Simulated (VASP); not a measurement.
# YbOs (Pm-3m) in VASP: notebook

The runs below take YbOs through single point, with PBE, r2SCAN.

Everything below comes from runs of VASP 6.6.1. Logs are shortened: lines on timing, memory, paths and dates and some standing lists are left out, and cuts for length are marked.

### Step 1. The cell of the first run

Symmetry: Pm-3m, No. 221, cubic system. Conventional cell: a = 3.585 Å, b = 3.585 Å, c = 3.585 Å, α = 90.00°, β = 90.00°, γ = 90.00°. Within 4.1 Å of Yb (site symmetry m-3m) lie 8 Os at 3.10 Å and 6 Yb at 3.58 Å. Os (site symmetry m-3m) has 8 Yb at 3.10 Å and 6 Os at 3.58 Å within 4.1 Å.

### Step 2. Single point, PBE

Input file INCAR:

```
PREC = Accurate ; ENCUT = 520
EDIFF = 1E-6 ; ISMEAR = 0
SIGMA = 0.05 ; LREAL = F
LASPH = T ; NELM = 60
ALGO = Normal ; ISIF = 2
LWAVE = F ; LCHARG = F
GGA = PE ; NBANDS = 23
```

Input file KPOINTS:

```
Automatic mesh
0
Gamma
  6 6 6
```

Input file POSCAR:

```
YbOs
1.0
    3.5846050411      0.0000000000      0.0000000000
    0.0000000000      3.5846050411      0.0000000000
    0.0000000000      0.0000000000      3.5846050411
Yb Os
1 1
Direct
    0.0000000000      0.0000000000      0.0000000000
    0.5000000000      0.5000000000      0.5000000000
```

Potentials or basis: VASP PAW PBE potentials, release 64 (Yb, Os).

Started as:

```
> cat potpaw_PBE.64/Yb/POTCAR potpaw_PBE.64/Os/POTCAR > POTCAR
> mpirun -np 1 vasp_std > vasp.out
```

OUTCAR:

```text
PREC = Accurate
   ENCUT = 520
   EDIFF = 1E-6
   ISMEAR = 0
   LREAL = F
   LASPH = T
   NELM = 60
   ISIF = 2
   GGA = PE

 ion  position               nearest neighbor table
   1  0.000  0.000  0.000-   2 3.10   2 3.10   2 3.10   2 3.10   2 3.10   2 3.10   2 3.10   2 3.10

   2  0.500  0.500  0.500-   1 3.10   1 3.10   1 3.10   1 3.10   1 3.10   1 3.10   1 3.10   1 3.10

  LATTYP: Found a simple cubic cell.
 ALAT       =     3.5846050411

  Lattice vectors:

 A1 = (   3.5846050411,   0.0000000000,   0.0000000000)
 A2 = (   0.0000000000,   3.5846050411,   0.0000000000)
 A3 = (   0.0000000000,   0.0000000000,   3.5846050411)

Analysis of symmetry for initial positions (statically):
=====================================================================
 Subroutine PRICEL returns:
 Original cell was already a primitive cell.

 Routine SETGRP: Setting up the symmetry group for a
 simple cubic supercell.

 Subroutine GETGRP returns: Found 48 space group operations
 (whereof 48 operations were pure point group operations)
 out of a pool of 48 trial point group operations.

The static configuration has the point symmetry O_h .

Analysis of symmetry for dynamics (positions and initial velocities):
=====================================================================
 Subroutine PRICEL returns:
 Original cell was already a primitive cell.

 Routine SETGRP: Setting up the symmetry group for a
 simple cubic supercell.

 Subroutine GETGRP returns: Found 48 space group operations
 (whereof 48 operations were pure point group operations)
 out of a pool of 48 trial point group operations.

The dynamic configuration has the point symmetry O_h .

 Subroutine INISYM returns: Found 48 space group operations
 (whereof 48 operations are pure point group operations),
 and found     1 'primitive' translations

----------------------------------------------------------------------------------------

                                     Primitive cell

  volume of cell :      46.0600

  direct lattice vectors                    reciprocal lattice vectors
     3.584605041  0.000000000  0.000000000     0.278970762  0.000000000  0.000000000
     0.000000000  3.584605041  0.000000000     0.000000000  0.278970762  0.000000000
[... 74 lines left out ...]
   ISPIN  =      1    spin polarized calculation?
   LNONCOLLINEAR =      F non collinear calculations
   LSORBIT =      F    spin-orbit coupling
   LASPH  =      T    aspherical Exc in radial PAW
   ENCUT  =  520.0 eV  38.22 Ry    6.18 a.u.   6.66  6.66  6.66*2*pi/ulx,y,z
   NELM   =     60;   NELMIN=  2; NELMDL= -5     # of ELM steps
   EDIFF  = 0.1E-05   stopping-criterion for ELM
   LREAL  =      F    real-space projection
   EDIFFG = 0.1E-04   stopping-criterion for IOM
   NSW    =      0    number of steps for IOM
   IBRION =     -1    ionic relax: 0-MD 1-quasi-New 2-CG
   NFREE  =      0    steps in history (QN), initial steepest desc. (CG)
   ISIF   =      2    stress and relaxation
   ISYM   =      2    0-nonsym 1-usesym 2-fastsym
   POTIM  = 0.5000    time-step for ionic-motion
   TEBEG  =    0.0;   TEEND  =   0.0 temperature during run
   PSTRESS=    0.0 pullay stress
   NELECT =      32.0000    total number of electrons
   NUPDOWN=      -1.0000    fix difference up-down
   EMIN   =  10.00;   EMAX   =-10.00  energy-range for DOS
   EFERMI =   0.00;   METHOD = LEGACY
   ISMEAR =     0;   SIGMA  =   0.05  broadening in eV -4-tet -1-fermi 0-gaus
   EFERMI_NEDOS =   21; number of points for ismear=-14 and -15
   IALGO  =     38    algorithm
   IMIX   =      4    mixing-type and parameters
     AMIX     =   0.40;   BMIX     =  1.00
     AMIX_MAG =   1.60;   BMIX_MAG =  1.00
  volume/ion in A,a.u.               =      23.03       155.41
  Fermi-wavevector in a.u.,A,eV,Ry     =   1.449940  2.739990 28.603901  2.102327
  Thomas-Fermi vector in A             =   2.567610
   LORBIT       =      0    0 simple, 1 ext, 2 COOP (PROOUT), +10 PAW based schemes
   GGA     = PE    functional components
   LHFCALC =     F    Hartree Fock is set to
   AEXX    =    0.0000 exact exchange contribution
   IVDW    =     0    specifies the selected vdW correction
   LEPSILON=     F    determine dielectric tensor
   LRPA    =     F    only Hartree local field effects (RPA)
 non-spin polarized calculation
 Gauss-broadening in eV      SIGMA  =   0.05
  energy-cutoff  :      520.00
  volume of cell :       46.06
 maximum number of plane-waves:      1261
 NGX is ok and might be reduce to    28
   NGX = 13   NGY = 13   NGZ = 13

 number of electron      31.9999998 magnetization

 Free energy of the ion-electron system (eV)
  ---------------------------------------------------
  ext. energy  EPLUGINS =         0.00000000
  ---------------------------------------------------
  free energy    TOTEN  =       -13.70135753 eV

  energy without entropy =      -13.69093971  energy(sigma->0) =      -13.69614862

 E-fermi :   2.7921     XC(G=0): -11.4170

 val. band max:        2.7881033956   @ k =   0.3333   0.3333   0.0000
 cond. band min:       2.8280394643   @ k =   0.3333   0.0000   0.0000
 fundamental gap:      0.0399360686
 Fermi energy:         2.7920759428

 k-point     1 :       0.0000    0.0000    0.0000
  band No.  band energies     occupation
      1     -48.2166      2.00000
      2     -20.2836      2.00000
      3     -20.2836      2.00000
      4     -20.2836      2.00000
      5      -3.2363      2.00000
      6       0.3924      2.00000
[... 509 lines left out ...]
     22      11.5079      0.00000
     23      11.5938      0.00000

------------------------ aborting loop because EDIFF is reached ----------------------------------------

  FORCE on cell =-STRESS in cart. coord.  units (eV):
  Direction    XX          YY          ZZ          XY          YZ          ZX
  --------------------------------------------------------------------------------------
  -------------------------------------------------------------------------------------
  Total       -4.4573149     -4.4573149     -4.4573149      0.0000000      0.0000000      0.0000000
  in kB     -155.0457840   -155.0457840   -155.0457840      0.0000000      0.0000000      0.0000000
  external PRESSURE =    -155.0457840 kB  Pullay stress =       0.0000000 kB

 VOLUME and BASIS-vectors are now :
 -----------------------------------------------------------------------------
  energy-cutoff  :      520.00
  volume of cell :       46.06
      direct lattice vectors                 reciprocal lattice vectors
     3.584605041  0.000000000  0.000000000     0.278970762  0.000000000  0.000000000
     0.000000000  3.584605041  0.000000000     0.000000000  0.278970762  0.000000000
     0.000000000  0.000000000  3.584605041     0.000000000  0.000000000  0.278970762

 POSITION                                       TOTAL-FORCE (eV/Angst)
 -----------------------------------------------------------------------------------
      0.00000      0.00000      0.00000         0.000000      0.000000      0.000000
      1.79230      1.79230      1.79230         0.000000      0.000000      0.000000
 -----------------------------------------------------------------------------------
    total drift:                               -0.000000      0.000000     -0.000000

  FREE ENERGIE OF THE ION-ELECTRON SYSTEM (eV)
  ---------------------------------------------------
  free  energy   TOTEN  =       -13.7013575255 eV

  energy  without entropy=      -13.6909397131  energy(sigma->0) =      -13.69614862
```

stdout:

```text
POSCAR found type information on POSCAR YbOs
 POSCAR found :  2 types and       2 ions
 scaLAPACK will be used
 LDA part: xc-table for (Slater+PW92), standard interpolation
 POSCAR, INCAR and KPOINTS ok, starting setup
 FFT: planning ... GRIDC
 FFT: planning ... GRID_SOFT
 FFT: planning ... GRID
 WAVECAR not read
 entering main loop
```

It took 19 s on 1 thread of Intel Xeon Platinum 8488C (Sapphire Rapids), shared host; peak memory 0.18 GiB.

What came out:

- Free energy: -13.7014 eV
- Pressure: -15.5 GPa
- Band gap on the k mesh: zero (band 16 reaches 3.79 eV, above the bottom of band 17 at 2.59 eV)

Levels at points of the mesh, in eV from the Fermi level:
```
           k point  band 14  band 15  band 16  band 17  band 18  band 19
(0.00, 0.00, 0.00)    -0.37    -0.10    -0.10    -0.10     4.31     4.31
(0.50, 0.00, 0.00)    -0.17     0.07     0.07     0.54     1.32     2.39
(0.50, 0.50, 0.00)    -0.35    -0.32     0.98     1.27     1.93     1.93
(0.50, 0.50, 0.50)    -0.36     0.48     0.48     0.48     1.04     1.04
```

Caveat: spin-orbit coupling is left out, which moves the levels of the heavy elements; without U or exact exchange the f levels are misplaced, which can close gaps and shift moments and volumes. Spin polarisation is off, so any magnetic state and its effect on volume and gap are missing.

### Step 3. Single point, r2SCAN (volume scaled by 0.960)

Input file POSCAR:

```
YbOs
1.0
    3.2827883681      0.0000000000      0.0000000000
    0.0000000000      3.2827883681      0.0000000000
    0.0000000000      0.0000000000      3.2827883681
Yb Os
1 1
Direct
    0.0000000000      0.0000000000      0.0000000000
    0.5000000000      0.5000000000      0.5000000000
```

Input file INCAR.step1:

```
PREC = Accurate
ENCUT = 520
ISMEAR = 0
SIGMA = 0.05
LREAL = False
LASPH = True
NELM = 60
NBANDS = 23
GGA = PE
ALGO = Normal
EDIFF = 1E-4
LWAVE = True
LCHARG = False
```

Input file INCAR.step2:

```
PREC = Accurate
ENCUT = 520
EDIFF = 1E-6
ISMEAR = 0
SIGMA = 0.05
LREAL = False
LASPH = True
NELM = 60
ALGO = Normal
ISIF = 2
LWAVE = False
LCHARG = False
METAGGA = R2SCAN
LMIXTAU = True
NBANDS = 23
ISTART = 1
```

Input file KPOINTS:

```
regular mesh
0
Gamma
  10 10 10
```

Potentials or basis: VASP PAW PBE potentials, release 64 (Yb, Os).

Started as:

```
> cat potpaw_PBE.64/Yb/POTCAR potpaw_PBE.64/Os/POTCAR > POTCAR
> cp INCAR.step1 INCAR
> mpirun -np 1 vasp_std > vasp.out
> cp INCAR.step2 INCAR
> mpirun -np 1 vasp_std > vasp.out
```

It took 87 s on 1 thread of Intel Xeon Platinum 8488C (Sapphire Rapids), shared host; peak memory 0.19 GiB.

It converged, with:

```yaml
Free_energy: -88.0273 eV
Pressure: 7.0 GPa
Band_gap_on_the_k_mesh: zero (band 16 reaches 6.12 eV, above the bottom of band 17 at 4.13 eV)
```

Levels at points of the mesh, in eV from the Fermi level:
```
           k point  band 12  band 13  band 14  band 15  band 16  band 17  band 18  band 19  band 20  band 21
(0.00, 0.00, 0.00)    -0.55    -0.55    -0.52    -0.46    -0.46    -0.46     5.24     5.24     9.74     9.74
(0.50, 0.00, 0.00)    -0.54    -0.54    -0.29     0.08     0.08     0.71     2.03     2.21     4.30     4.30
(0.50, 0.50, 0.00)    -0.58    -0.57    -0.56    -0.45     1.49     1.97     2.81     2.81     6.09     9.51
(0.50, 0.50, 0.50)    -0.56    -0.56    -0.56    -0.08    -0.08    -0.08     1.59     1.59     5.47    10.66
```

Caveat: the PAW data sets were made with another functional, which shifts forces and pressure a little; spin-orbit coupling is left out, which moves the levels of the heavy elements; without U or exact exchange the f levels are misplaced, which can close gaps and shift moments and volumes.

(Continued in part 2 of 2.)
